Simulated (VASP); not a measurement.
Crystal: RbCl.

```
CELL_PARAMETERS angstrom
0.00000 3.22975 3.22975
3.22975 0.00000 3.22975
3.22975 3.22975 0.00000
ATOMIC_POSITIONS crystal
Rb 0.00000 0.00000 0.00000
Cl 0.50000 0.50000 0.50000
```

This cell differs from its parent crystal: volume scaled by 0.96.

Base run:

| Quantity | Value |
| --- | --- |
| Program | VASP 6.6.1 |
| Functional | PBEsol |
| Potentials or basis | VASP PAW PBE potentials, release 64 (Rb_sv, Cl) |
| Cutoff | 500 eV |
| k mesh | 7 × 7 × 7 |
| Occupations | fermi-dirac, width 0.05 eV |
| Spin | no spin polarisation |

Its results: band gap on the k mesh 5.01 eV, direct; pressure 0.7 GPa.

**Question.** The run is repeated on the same cell with these changes: dispersion from none to D3(BJ). What comes out?

**Answer.** Band gap on the k mesh 5.01 eV, direct; pressure -0.3 GPa.

Dispersion adds attraction, which lowers the pressure at fixed volume and, as a term added to the energy, leaves the levels alone.

Caveats: the PAW data sets were made with another functional, which shifts forces and pressure a little.

Wall times with 2 atoms in the input: PBEsol single point, 15 s on one MPI rank of AMD EPYC 9R45 (Zen 5); PBEsol+D3(BJ) single point, 50 s on one MPI rank of AMD EPYC 7R13. Launch command: `mpirun -np 1 vasp_std > vasp.out`. This isn't a like-for-like benchmark. The hosts were shared with other jobs, which can slow a run.
